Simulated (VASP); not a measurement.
A run of VASP 6.6.1 is set up as follows.

File POSCAR:

```
Hf7O15F
1.0
   -0.8929106187      5.2124939765      5.2775973300
    4.2687115496      0.0000000000      5.2725637241
    5.1616221682      5.2124939765     -0.0050336059
Hf O F
7 15 1
Direct
    0.4479349280      0.2610741086      0.0204436876
    0.9354207268      0.7809305504      0.5115112405
    0.0288452452      0.7693787144      0.9349833267
    0.5065330925      0.2885733231      0.4444768835
    0.0742242084      0.2186423464      0.4820661389
    0.5585226535      0.7288502216      0.9694104215
    0.9871646501      0.2269229093      0.0496243153
    0.1055901328      0.8627238533      0.6087806836
    0.6573554566      0.3305216457      0.0907837942
    0.0994953287      0.4147801438      0.1356249337
    0.6218632983      0.9329351146      0.6435292337
    0.3538397579      0.6428442950      0.9247173081
    0.8635919047      0.1709422744      0.3830594831
    0.3887627910      0.1205960750      0.3536237337
    0.8987991623      0.5799606192      0.8574310555
    0.3063242749      0.0225657764      0.0467552833
    0.0511638625      0.1250574064      0.7987867313
    0.5286214953      0.6235723411      0.2829059655
    0.1885345677      0.4758699841      0.4766979969
    0.7073815697      0.9645845444      0.9647344467
    0.4396023703      0.3436946504      0.7220576814
    0.9676719984      0.8716867742      0.1936525803
    0.8148175468      0.5212960789      0.5396951894
```

The input INCAR.step1:

```
PREC = Accurate
ENCUT = 580
ISMEAR = -1
SIGMA = 0.01
LREAL = F
LASPH = T
NELM = 120
NBANDS = 100
NELECT = 168.0
GGA = PE
ALGO = Normal
EDIFF = 1E-5
LWAVE = T
LCHARG = F
GGA_COMPAT = F
```

INCAR.step2

```
PREC = Accurate
ENCUT = 580
EDIFF = 1E-6
ISMEAR = -1
SIGMA = 0.01
LREAL = F
LASPH = T
NELM = 120
ALGO = Normal
ISIF = 2
LWAVE = F
LCHARG = F
METAGGA = R2SCAN
LMIXTAU = T
NBANDS = 100
NELECT = 168.0
ISTART = 1
GGA_COMPAT = F
```

KPOINTS

```
Automatic mesh
0
Gamma
  1 1 1
  0.25 0.25 0.25
```

Potentials or basis: VASP PAW PBE potentials, release 64 (Hf_pv, O, F).

Run with:

```console
$ cat potpaw_PBE.64/Hf_pv/POTCAR potpaw_PBE.64/O/POTCAR potpaw_PBE.64/F/POTCAR > POTCAR
$ cp INCAR.step1 INCAR
$ mpirun -np 1 vasp_std > vasp.out
$ cp INCAR.step2 INCAR
$ mpirun -np 1 vasp_std > vasp.out
```

Predict the largest force.

0.510 eV/Å.

Forces on the atoms (eV/Å):
```
Hf   0.005  0.089  0.125
Hf  -0.010  0.024 -0.023
Hf   0.062 -0.095  0.232
Hf   0.173  0.070  0.013
Hf   0.179  0.176  0.062
Hf  -0.002 -0.101  0.186
Hf  -0.066 -0.087 -0.178
O    0.252 -0.211 -0.193
O    0.031 -0.013  0.017
O   -0.242  0.005  0.034
O   -0.155  0.120 -0.033
O    0.163  0.198 -0.104
O   -0.151 -0.018  0.147
O    0.237 -0.353  0.283
O    0.191  0.017 -0.057
O   -0.023  0.002  0.209
O   -0.023 -0.072 -0.084
O   -0.363 -0.083 -0.292
O   -0.036 -0.063 -0.188
O   -0.026  0.002 -0.155
O   -0.064  0.076 -0.236
O    0.072  0.077  0.057
F   -0.204  0.238  0.177
```

Caveat: the k points lie up to 0.55 Å⁻¹ apart; the cell carries a net charge on a neutralising background, which shifts energy and pressure; the PAW data sets were made with another functional, which shifts forces and pressure a little.

Timing: the r2SCAN single point behind this (23 atoms in its input) needed 13 min of wall time on one MPI rank of Intel Xeon 8481C. The host was shared with other jobs, which can slow a run.
